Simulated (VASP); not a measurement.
Set up this calculation in VASP 6.6.1, as the native input.

* Task: single point
* Functional: PBE
* Potentials or basis: VASP PAW PBE potentials, release 64 (Ni, O)
* Cutoff: 520 eV
* k mesh: 19 × 19 × 19
* Occupations: fermi-dirac, width 0.0612256 eV
* Spin: no spin polarisation
* Dipole correction: no
* Further INCAR settings: ALGO = Normal; EDIFF = 1e-06; NBANDS = 20

The structure of Ni2O (antifluorite type) lies in POSCAR:

```
Ni2O
1.0
    0.0000000000      2.5103363534      2.5103363534
    2.5103363534      0.0000000000      2.5103363534
    2.5103363534      2.5103363534      0.0000000000
Ni O
2 1
Direct
    0.2500000000      0.2500000000      0.2500000000
    0.7500000000      0.7500000000      0.7500000000
    0.0000000000      0.0000000000      0.0000000000
```

One way to write it, as run:

INCAR

```
SYSTEM = Ni2O
ALGO = Normal ; EDIFF = 1E-6
ENCUT = 520 ; GGA = PE
ISIF = 2 ; ISMEAR = -1
LASPH = .True. ; LCHARG = .False.
LREAL = .False. ; LWAVE = .False.
NBANDS = 20 ; NELM = 80
PREC = Accurate ; SIGMA = 0.06122561905347299
```

KPOINTS

```
k-points
0
Gamma
  19 19 19
  0 0 0
```

Potentials or basis: VASP PAW PBE potentials, release 64 (Ni, O).

Launch:

```sh
$ cat potpaw_PBE.64/Ni/POTCAR potpaw_PBE.64/O/POTCAR > POTCAR
$ mpirun -np 1 vasp_std > vasp.out
```

It gave:

- Pressure: 0.0 GPa
- Band gap on the k mesh: zero (bands 13 and 14 overlap by 0.38 eV)

Caveat: the run has no spin polarisation.

It took 3.9 min on 1 thread of Intel Xeon 8259CL, on a shared host, peak memory 0.26 GiB.
